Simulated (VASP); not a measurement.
# BAs in VASP: single point with PBEsol+D4

Aim: the single point of BAs with PBEsol+D4.

All numbers are computed with VASP 6.6.1; they aren't measurements. Logs are shortened: lines on timing, memory, paths and dates and some standing lists are left out, and cuts for length are marked.

### 1 The cell of the first run

The cell holds a slab with vacuum, 2 atoms: a = 3.250 Å, b = 3.250 Å, c = 21.560 Å, α = 90.00°, β = 90.00°, γ = 120.00°.

### 2 Single point, PBEsol+D4

INCAR reads:

```
SYSTEM = BAs
ALGO = Normal
DIPOL = 0.5 0.5 0.653
EDIFF = 1E-6
ENCUT = 420
GGA = PS
GGA_COMPAT = .False.
IDIPOL = 3
ISIF = 2
ISMEAR = 0
IVDW = 13
LASPH = .True.
LCHARG = .False.
LDIPOL = .True.
LREAL = .False.
LWAVE = .False.
NBANDS = 11
NELM = 120
NELMDL = -8
PREC = Accurate
SIGMA = 0.04
```

KPOINTS reads:

```
k-points
0
Gamma
  12 12 1
  0 0 0
```

POSCAR reads:

```
BAs
1.0
    3.2499137786      0.0000000000      0.0000000000
   -1.6249568893      2.8145078924      0.0000000000
    0.0000000000      0.0000000000     21.5600000000
B As
1 1
Direct
    0.3333333333      0.6666666667      0.6546547188
    0.0000000000      0.0000000000      0.6506252664
```

Potentials or basis: VASP PAW PBE potentials, release 64 (B, As).

On the command line:

```bash
> cat potpaw_PBE.64/B/POTCAR potpaw_PBE.64/As/POTCAR > POTCAR
> mpirun -np 1 vasp_std > vasp.out
```

OUTCAR:

```text
SYSTEM = BAs
   EDIFF = 1E-6
   ENCUT = 420
   GGA = PS
   ISIF = 2
   ISMEAR = 0
   IVDW = 13
   LASPH = .True.
   LREAL = .False.
   NELM = 120
   NELMDL = -8
   PREC = Accurate

 ion  position               nearest neighbor table
   1  0.333  0.667  0.655-   2 1.88   2 1.88   2 1.88
   2  0.000  0.000  0.651-   1 1.88   1 1.88   1 1.88

  LATTYP: Found a hexagonal cell.
 ALAT       =     3.2499137786
 C/A-ratio  =     6.6340221522

  Lattice vectors:

 A1 = (   3.2499137786,   0.0000000000,   0.0000000000)
 A2 = (  -1.6249568893,   2.8145078924,   0.0000000000)
 A3 = (   0.0000000000,   0.0000000000,  21.5600000000)

Analysis of symmetry for initial positions (statically):
=====================================================================
 Subroutine PRICEL returns:
 Original cell was already a primitive cell.

 Routine SETGRP: Setting up the symmetry group for a
 hexagonal supercell.

 Subroutine GETGRP returns: Found  6 space group operations
 (whereof  6 operations were pure point group operations)
 out of a pool of 24 trial point group operations.

The static configuration has the point symmetry C_3v.

Analysis of symmetry for dynamics (positions and initial velocities):
=====================================================================
 Subroutine PRICEL returns:
 Original cell was already a primitive cell.

 Routine SETGRP: Setting up the symmetry group for a
 hexagonal supercell.

 Subroutine GETGRP returns: Found  6 space group operations
 (whereof  6 operations were pure point group operations)
 out of a pool of 24 trial point group operations.

The dynamic configuration has the point symmetry C_3v.

 Subroutine INISYM returns: Found  6 space group operations
 (whereof  6 operations are pure point group operations),
 and found     1 'primitive' translations

----------------------------------------------------------------------------------------

                                     Primitive cell

  volume of cell :     197.2073

  direct lattice vectors                    reciprocal lattice vectors
     3.249913779  0.000000000  0.000000000     0.307700471  0.177650950  0.000000000
    -1.624956889  2.814507892  0.000000000     0.000000000  0.355301899  0.000000000
     0.000000000  0.000000000 21.560000000     0.000000000  0.000000000  0.046382189

  length of vectors
     3.249913779  3.249913779 21.560000000     0.355301899  0.355301899  0.046382189

  position of ions in fractional coordinates (direct lattice)
     0.333333333  0.666666667  0.654654719
     0.000000000  0.000000000  0.650625266

  ion indices of the primitive-cell ions
   primitive index   ion index
                 1           1
                 2           2

----------------------------------------------------------------------------------------

 KPOINTS: k-points

Automatic generation of k-mesh.
 Grid dimensions read from file:
 generate k-points for:   12   12    1

 Generating k-lattice:

  Cartesian coordinates                     Fractional coordinates (reciprocal lattice)
     0.025641706  0.014804246  0.000000000     0.083333333  0.000000000  0.000000000
     0.000000000  0.029608492  0.000000000     0.000000000  0.083333333  0.000000000
     0.000000000  0.000000000  0.046382189     0.000000000  0.000000000  1.000000000

  Length of vectors
     0.029608492  0.029608492  0.046382189

  Shift w.r.t. Gamma in fractional coordinates (k-lattice)
     0.000000000  0.000000000  0.000000000

 Subroutine IBZKPT returns following result:
 ===========================================

 Found     19 irreducible k-points:

 Following reciprocal coordinates:
            Coordinates               Weight
  0.000000  0.000000  0.000000      1.000000
  0.083333 -0.000000  0.000000      6.000000
  0.166667 -0.000000  0.000000      6.000000
  0.250000  0.000000  0.000000      6.000000
  0.333333  0.000000  0.000000      6.000000
  0.416667  0.000000  0.000000      6.000000
[... 11 lines left out ...]
  0.333333  0.250000  0.000000     12.000000
  0.333333  0.333333  0.000000      2.000000
   k-points           NKPTS =     19   k-points in BZ     NKDIM =     19   number of bands    NBANDS=     11
   number of dos      NEDOS =    301   number of ions     NIONS =      2
   total plane-waves  NPLWV =  82944
   dimension x,y,z NGX =    24 NGY =   24 NGZ =  144
   dimension x,y,z NGXF=    48 NGYF=   48 NGZF=  288
   ions per type =               1   1
   NGX,Y,Z   is equivalent  to a cutoff of  12.28, 12.28, 11.10 a.u.
   NGXF,Y,Z  is equivalent  to a cutoff of  24.55, 24.55, 22.21 a.u.
 SYSTEM =  BAs
   PREC   = accura    normal or accurate (medium, high low for compatibility)
   ISTART =      0    job   : 0-new  1-cont  2-samecut
   ICHARG =      2    charge: 1-file 2-atom 10-const
   ISPIN  =      1    spin polarized calculation?
   LNONCOLLINEAR =      F non collinear calculations
   LSORBIT =      F    spin-orbit coupling
   LASPH  =      T    aspherical Exc in radial PAW
   ENCUT  =  420.0 eV  30.87 Ry    5.56 a.u.   5.43  5.43 36.03*2*pi/ulx,y,z
   NELM   =    120;   NELMIN=  2; NELMDL= -8     # of ELM steps
   EDIFF  = 0.1E-05   stopping-criterion for ELM
   LREAL  =      F    real-space projection
   EDIFFG = 0.1E-04   stopping-criterion for IOM
   NSW    =      0    number of steps for IOM
   IBRION =     -1    ionic relax: 0-MD 1-quasi-New 2-CG
   NFREE  =      0    steps in history (QN), initial steepest desc. (CG)
   ISIF   =      2    stress and relaxation
   ISYM   =      2    0-nonsym 1-usesym 2-fastsym
   POTIM  = 0.5000    time-step for ionic-motion
   TEBEG  =    0.0;   TEEND  =   0.0 temperature during run
   PSTRESS=    0.0 pullay stress
   NELECT =       8.0000    total number of electrons
   NUPDOWN=      -1.0000    fix difference up-down
   EMIN   =  10.00;   EMAX   =-10.00  energy-range for DOS
   EFERMI =   0.00;   METHOD = LEGACY
   ISMEAR =     0;   SIGMA  =   0.04  broadening in eV -4-tet -1-fermi 0-gaus
   EFERMI_NEDOS =   21; number of points for ismear=-14 and -15
   IALGO  =     38    algorithm
   IMIX   =      4    mixing-type and parameters
     AMIX     =   0.40;   BMIX     =  1.00
     AMIX_MAG =   1.60;   BMIX_MAG =  1.00
  volume/ion in A,a.u.               =      98.60       665.41
  Fermi-wavevector in a.u.,A,eV,Ry     =   0.562510  1.062990  4.305126  0.316418
  Thomas-Fermi vector in A             =   1.599260
   LORBIT       =      0    0 simple, 1 ext, 2 COOP (PROOUT), +10 PAW based schemes
   GGA     = PS    functional components
   LHFCALC =     F    Hartree Fock is set to
   AEXX    =    0.0000 exact exchange contribution
   IVDW    =    13    specifies the selected vdW correction
   LEPSILON=     F    determine dielectric tensor
   LRPA    =     F    only Hartree local field effects (RPA)
 non-spin polarized calculation
 Gauss-broadening in eV      SIGMA  =   0.04
  energy-cutoff  :      420.00
  volume of cell :      197.21
 maximum number of plane-waves:      3937
 NGX is ok and might be reduce to    24
   NGX = 11   NGY = 11   NGZ = 73

 dipolmoment           0.000000      0.000000     -0.000000 electrons x Angstroem

 number of electron       8.0000000 magnetization

 dipolmoment           0.000000      0.000000      0.004947 electrons x Angstroem

 Free energy of the ion-electron system (eV)
  ---------------------------------------------------
  ext. energy  EPLUGINS =         0.00000000
  ---------------------------------------------------
  free energy    TOTEN  =       -11.10025594 eV

  energy without entropy =      -11.10025594  energy(sigma->0) =      -11.10025594

 E-fermi :  -3.1586     XC(G=0):  -2.0496

 val. band max:       -3.3600396591   @ k =   0.3333   0.3333   0.0000
 cond. band min:      -2.6931097568   @ k =   0.3333   0.3333   0.0000
 fundamental gap:      0.6669299023
 Fermi energy:        -3.1586270462

 k-point     1 :       0.0000    0.0000    0.0000
  band No.  band energies     occupation
      1     -17.8179      2.00000
      2      -7.8202      2.00000
      3      -4.7126      2.00000
      4      -4.7126      2.00000
      5       0.1257      0.00000
      6       1.2440      0.00000
      7       1.5074      0.00000
      8       1.8907      0.00000
      9       1.8907      0.00000
     10       1.9749      0.00000
     11       2.3564      0.00000

 k-point     2 :       0.0833   -0.0000    0.0000
  band No.  band energies     occupation
      1     -17.7114      2.00000
      2      -7.6994      2.00000
      3      -5.3541      2.00000
      4      -4.9589      2.00000
      5       0.2497      0.00000
      6       1.3725      0.00000
      7       1.4717      0.00000
      8       1.6454      0.00000
      9       2.3652      0.00000
     10       2.4767      0.00000
     11       2.6528      0.00000

 k-point     3 :       0.1667   -0.0000    0.0000
  band No.  band energies     occupation
      1     -17.3947      2.00000
      2      -7.3403      2.00000
      3      -6.8047      2.00000
      4      -5.5223      2.00000
      5       0.6069      0.00000
      6       0.9465      0.00000
      7       1.7544      0.00000
      8       2.0343      0.00000
      9       2.8269      0.00000
     10       3.0730      0.00000
     11       3.4830      0.00000

 k-point     4 :       0.2500    0.0000    0.0000
  band No.  band energies     occupation
      1     -16.8794      2.00000
      2      -8.4782      2.00000
      3      -6.7539      2.00000
      4      -6.1340      2.00000
      5       0.3804      0.00000
      6       1.1732      0.00000
      7       1.8406      0.00000
      8       2.4520      0.00000
      9       2.7043      0.00000
     10       3.5432      0.00000
     11       3.8060      0.00000

 k-point     5 :       0.3333    0.0000    0.0000
  band No.  band energies     occupation
      1     -16.1984      2.00000
      2     -10.0824      2.00000
      3      -6.6372      2.00000
      4      -5.9706      2.00000
      5      -0.0846      0.00000
      6       0.1773      0.00000
      7       2.1956      0.00000
      8       3.3189      0.00000
      9       3.6176      0.00000
     10       4.4301      0.00000
     11       4.6977      0.00000
[... 141 lines left out ...]
 k-point    16 :       0.4167    0.1667    0.0000
  band No.  band energies     occupation
      1     -14.8297      2.00000
      2     -11.7697      2.00000
      3      -8.5330      2.00000
      4      -4.1999      2.00000
      5      -2.0842      0.00000
      6       1.7111      0.00000
      7       4.0342      0.00000
      8       4.6270      0.00000
      9       5.2967      0.00000
     10       6.2946      0.00000
     11       6.5885      0.00000

 k-point    17 :       0.2500    0.2500    0.0000
  band No.  band energies     occupation
      1     -15.2496      2.00000
      2     -10.8413      2.00000
      3      -8.9282      2.00000
      4      -4.8005      2.00000
      5      -1.1880      0.00000
      6       2.9938      0.00000
      7       3.5253      0.00000
      8       3.7712      0.00000
      9       4.8525      0.00000
     10       5.0288      0.00000
     11       5.0942      0.00000

 k-point    18 :       0.3333    0.2500    0.0000
  band No.  band energies     occupation
      1     -14.6972      2.00000
      2     -11.4547      2.00000
      3      -9.4359      2.00000
      4      -3.9539      2.00000
      5      -2.1404      0.00000
      6       3.1917      0.00000
      7       3.3682      0.00000
      8       4.6903      0.00000
      9       5.7290      0.00000
     10       6.1999      0.00000
     11       6.3865      0.00000

 k-point    19 :       0.3333    0.3333    0.0000
  band No.  band energies     occupation
      1     -14.4737      2.00000
      2     -11.4764      2.00000
      3      -9.9061      2.00000
      4      -3.3600      2.00000
      5      -2.6931      0.00000
      6       2.9078      0.00000
      7       3.9705      0.00000
      8       5.4746      0.00000
      9       6.2427      0.00000
     10       6.7738      0.00000
     11       7.4078      0.00000

------------------------ aborting loop because EDIFF is reached ----------------------------------------

 vacuum level on the upper side and lower side of the slab       (xc-potential included)         0.037        -0.058

  DFT-D4 for vdW energy calculation

  Edisp (eV):   -0.16117

  FORCE on cell =-STRESS in cart. coord.  units (eV):
  Direction    XX          YY          ZZ          XY          YZ          ZX
  --------------------------------------------------------------------------------------
  -------------------------------------------------------------------------------------
  Total       3.93186     3.93186    -0.01249     0.00000     0.00000    -0.00000
  in kB      31.94369    31.94369    -0.10150     0.00000     0.00000    -0.00000
  external pressure =       21.26 kB  Pullay stress =        0.00 kB

 VOLUME and BASIS-vectors are now :
 -----------------------------------------------------------------------------
  energy-cutoff  :      420.00
  volume of cell :      197.21
      direct lattice vectors                 reciprocal lattice vectors
     3.249913779  0.000000000  0.000000000     0.307700471  0.177650950  0.000000000
    -1.624956889  2.814507892  0.000000000     0.000000000  0.355301899  0.000000000
     0.000000000  0.000000000 21.560000000     0.000000000  0.000000000  0.046382189

 POSITION                                       TOTAL-FORCE (eV/Angst)
 -----------------------------------------------------------------------------------
     -0.00000      1.87634     14.11436        -0.000000      0.000000     -0.060657
      0.00000      0.00000     14.02748         0.000000     -0.000000      0.060657
 -----------------------------------------------------------------------------------
    total drift:                               -0.000000      0.000000      0.000075

  FREE ENERGIE OF THE ION-ELECTRON SYSTEM (eV)
  ---------------------------------------------------
  free  energy   TOTEN  =       -11.2614274667 eV

  energy  without entropy=      -11.2614274667  energy(sigma->0) =      -11.26142747

 vacuum level on the upper side and lower side of the slab         1.385         1.287
```

Wall time 54 s (1 thread of AMD EPYC 7R13 (Zen 3), shared host); peak memory 0.23 GiB.

Results:

| Item | Value |
| --- | --- |
| Free energy | -11.2614 eV |
| Largest force | 0.061 eV/Å |
| Band gap on the k mesh | 0.67 eV |
| Dispersion energy per atom | -0.081 eV |

Forces on the atoms (eV/Å):
```
B    0.000  0.000 -0.061
As   0.000  0.000  0.061
```

Caveat: semilocal functionals underestimate gaps, and a narrow one can read as zero; the PAW data sets were made with another functional, which shifts forces and pressure a little.
